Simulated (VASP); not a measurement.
# Sm3H (Pm-3n) in VASP: notebook, part 2 of 2

VASP 6.6.1. Earlier steps stand in the parts before.

### Step 3. Single point, PBE

This run uses another cell than the first one, of 28.08 Å³/atom.

File INCAR:

```
ALGO = Normal
EDIFF = 1E-6
ENCUT = 500
GGA = PE
GGA_COMPAT = False
ISIF = 2
ISMEAR = 0
LASPH = True
LCHARG = False
LMAXMIX = 6
LREAL = False
LWAVE = False
NBANDS = 44
NELM = 200
PREC = Accurate
SIGMA = 0.1
```

File KPOINTS:

```
k-points
0
Gamma
  4 4 4
```

File POSCAR:

```
Sm3H
1.0
    6.0791191860      0.0000000000      0.0000000000
    0.0000000000      6.0791191860      0.0000000000
    0.0000000000      0.0000000000      6.0791191860
Sm H
6 2
Direct
    0.2500000000      0.0000000000      0.5000000000
    0.7500000000      0.0000000000      0.5000000000
    0.0000000000      0.5000000000      0.2500000000
    0.0000000000      0.5000000000      0.7500000000
    0.5000000000      0.7500000000      0.0000000000
    0.5000000000      0.2500000000      0.0000000000
    0.0000000000      0.0000000000      0.0000000000
    0.5000000000      0.5000000000      0.5000000000
```

Potentials or basis: VASP PAW PBE potentials, release 64 (Sm_3, H), 4f in core.

Command:

```
cat potpaw_PBE.64/Sm_3/POTCAR potpaw_PBE.64/H/POTCAR > POTCAR
mpirun -np 1 vasp_std > vasp.out
```

OUTCAR:

```text
EDIFF = 1E-6
   ENCUT = 500
   GGA = PE
   ISIF = 2
   ISMEAR = 0
   LASPH = True
   LREAL = False
   NELM = 200
   PREC = Accurate

 ion  position               nearest neighbor table
   1  0.250  0.000  0.500-   2 3.04   2 3.04   6 3.72   5 3.72   6 3.72   5 3.72   4 3.72   3 3.72
                             4 3.72   3 3.72
   2  0.750  0.000  0.500-   1 3.04   1 3.04   6 3.72   5 3.72   6 3.72   5 3.72   4 3.72   3 3.72
                             4 3.72   3 3.72
   3  0.000  0.500  0.250-   4 3.04   4 3.04   1 3.72   5 3.72   6 3.72   2 3.72   1 3.72   2 3.72
[... 676 lines left out ...]
  Total        0.4018276      0.4018276      0.4018276      0.0000000      0.0000000      0.0000000
  in kB        2.8656845      2.8656845      2.8656845      0.0000000      0.0000000      0.0000000
  external PRESSURE =       2.8656845 kB  Pullay stress =       0.0000000 kB

 VOLUME and BASIS-vectors are now :
 -----------------------------------------------------------------------------
  energy-cutoff  :      500.00
  volume of cell :      224.66
      direct lattice vectors                 reciprocal lattice vectors
     6.079119186  0.000000000  0.000000000     0.164497515  0.000000000  0.000000000
     0.000000000  6.079119186  0.000000000     0.000000000  0.164497515  0.000000000
     0.000000000  0.000000000  6.079119186     0.000000000  0.000000000  0.164497515

 POSITION                                       TOTAL-FORCE (eV/Angst)
 -----------------------------------------------------------------------------------
      1.51978      0.00000      3.03956        -0.000000      0.000000      0.000000
      4.55934      0.00000      3.03956         0.000000     -0.000000     -0.000000
      0.00000      3.03956      1.51978         0.000000     -0.000000      0.000000
      0.00000      3.03956      4.55934         0.000000      0.000000      0.000000
      3.03956      4.55934      0.00000         0.000000     -0.000000     -0.000000
      3.03956      1.51978      0.00000         0.000000      0.000000      0.000000
      0.00000      0.00000      0.00000         0.000000     -0.000000      0.000000
      3.03956      3.03956      3.03956         0.000000     -0.000000      0.000000
 -----------------------------------------------------------------------------------
    total drift:                                0.000000     -0.000000      0.000000

  FREE ENERGIE OF THE ION-ELECTRON SYSTEM (eV)
  ---------------------------------------------------
  free  energy   TOTEN  =       -29.7119781611 eV

  energy  without entropy=      -29.6636287721  energy(sigma->0) =      -29.68780347
```

stdout:

```text
POSCAR found type information on POSCAR SmH
 POSCAR found :  2 types and       8 ions
 scaLAPACK will be used
 LDA part: xc-table for (Slater+PW92), standard interpolation
 POSCAR, INCAR and KPOINTS ok, starting setup
 FFT: planning ... GRIDC
 FFT: planning ... GRID_SOFT
 FFT: planning ... GRID
 WAVECAR not read
 entering main loop
```

It took 70 s on 1 thread of Intel Xeon 6975P-C (Granite Rapids), shared host; peak memory 0.35 GiB.

What came out:

```
Free energy            : -29.7120 eV
Pressure               : 0.3 GPa
Band gap on the k mesh : zero (bands 34 and 35 overlap by 0.44 eV)
```

Caveat: spin-orbit coupling is left out, which moves the levels of the heavy elements; the 4f electrons are frozen in the core, so they carry no moment and show no levels. Spin polarisation is off, so any magnetic state and its effect on volume and gap are missing.

### Step 4. Relaxation of cell and atoms, PBE

File INCAR:

```
SYSTEM = Sm3H
ALGO = Normal
EDIFF = 1E-7
EDIFFG = -0.04
ENCUT = 500
GGA = PE
GGA_COMPAT = .FALSE.
IBRION = 2
ISIF = 3
ISMEAR = 0
LASPH = .TRUE.
LCHARG = .FALSE.
LMAXMIX = 6
LREAL = .FALSE.
LWAVE = .FALSE.
NELM = 200
NELMIN = 4
NSW = 90
PREC = Accurate
SIGMA = 0.1
```

File KPOINTS:

```
k-points
0
G
  4 4 4
  0 0 0
```

Edit POSCAR of step 3 so:

```diff
@@ -2,5 +2,5 @@
 1.0
-    6.0791191860      0.0000000000      0.0000000000
-    0.0000000000      6.0791191860      0.0000000000
-    0.0000000000      0.0000000000      6.0791191860
+    5.8217035900      0.0000000000      0.0000000000
+    0.0000000000      5.8217035900      0.0000000000
+    0.0000000000      0.0000000000      5.8217035900
 Sm H
```

Command:

```
cat potpaw_PBE.64/Sm_3/POTCAR potpaw_PBE.64/H/POTCAR > POTCAR
mpirun -np 1 vasp_std > vasp.out
```

It took 2.4 min on 1 thread of Intel Xeon 6975P-C (Granite Rapids), shared host; peak memory 0.3 GiB.

Results (log left out):

```
Free energy                           : -29.7084 eV
Relaxed volume                        : 28.40 Å³/atom
Relaxed cell                          : a = 6.102 Å, b = 6.102 Å, c = 6.102 Å, α = 90.00°, β = 90.00°, γ = 90.00°
Space group after relaxing (to 0.1 Å) : Pm-3n (No. 223)
Energy gained by relaxing             : 54.0 meV/atom
Ionic steps                           : 3
Pressure after relaxing               : -0.1 GPa
Band gap on the k mesh                : zero (bands 34 and 35 overlap by 0.44 eV)
```

Step by step:
| step | energy change (eV) | largest force (eV/Å) | pressure (GPa) | volume (Å³) |
| --- | --- | --- | --- | --- |
| 1 | 0.0000 | 0.0000 | 5.17 | 197.31 |
| 2 | -0.4180 | 0.0000 | 0.82 | 220.90 |
| 3 | -0.4324 | 0.0000 | -0.07 | 227.22 |

Final structure:
```xyz
8
Lattice="6.1021 0.0000 0.0000 0.0000 6.1021 0.0000 0.0000 0.0000 6.1021" Properties=species:S:1:pos:R:3 pbc="T T T"
Sm    1.5255    0.0000    3.0511
Sm    4.5766    0.0000    3.0511
Sm    0.0000    3.0511    1.5255
Sm    0.0000    3.0511    4.5766
Sm    3.0511    4.5766    0.0000
Sm    3.0511    1.5255    0.0000
H     0.0000    0.0000    0.0000
H     3.0511    3.0511    3.0511
```

Levels at points of the mesh, in eV from the Fermi level:
```tsv
k point	band 31	band 32	band 33	band 34	band 35	band 36	band 37	band 38
(0.00, 0.00, 0.00)	-1.33	-1.01	-0.19	-0.19	-0.19	-0.05	0.49	0.49
(0.50, 0.00, 0.00)	-0.60	-0.60	-0.31	-0.31	0.17	0.17	0.45	0.45
(0.50, 0.50, 0.00)	-0.86	-0.29	-0.28	-0.07	0.51	0.58	0.69	0.69
(0.50, 0.50, 0.50)	-1.04	-1.04	0.18	0.18	0.18	0.18	0.18	0.18
```

Caveat: the volume moved by over 15 % at a fixed basis, so the end points are rough; spin-orbit coupling is left out, which moves the levels of the heavy elements; the 4f electrons are frozen in the core, so they carry no moment and show no levels. Spin polarisation is off, so any magnetic state and its effect on volume and gap are missing.

### Step 5. Summary

| task | cell | gap on the mesh (eV) | pressure (GPa) |
| --- | --- | --- | --- |
| single point | a = 5.822 Å, 8 atoms | none | 5.2 |
| single point | a = 6.079 Å, 8 atoms | none | 0.3 |
| relaxation of cell and atoms | relaxed from a = 5.822 Å, 8 atoms | none | -0.1 |

Alike in all rows: level PBE; potentials or basis VASP PAW PBE potentials, release 64 (Sm_3, H), 4f in core; no spin polarisation; k mesh 4 × 4 × 4; cutoff (eV) 500; smearing gaussian 0.1 eV.

Caveats: spin-orbit coupling is left out, which moves the levels of the heavy elements; the 4f electrons are frozen in the core, so they carry no moment and show no levels; the cell stands under pressure (at least some runs); the volume moved by over 15 % at a fixed basis, so the end points are rough (at least some runs).

Total energies depend on the potentials used, so only differences within one code and one set of settings carry meaning.
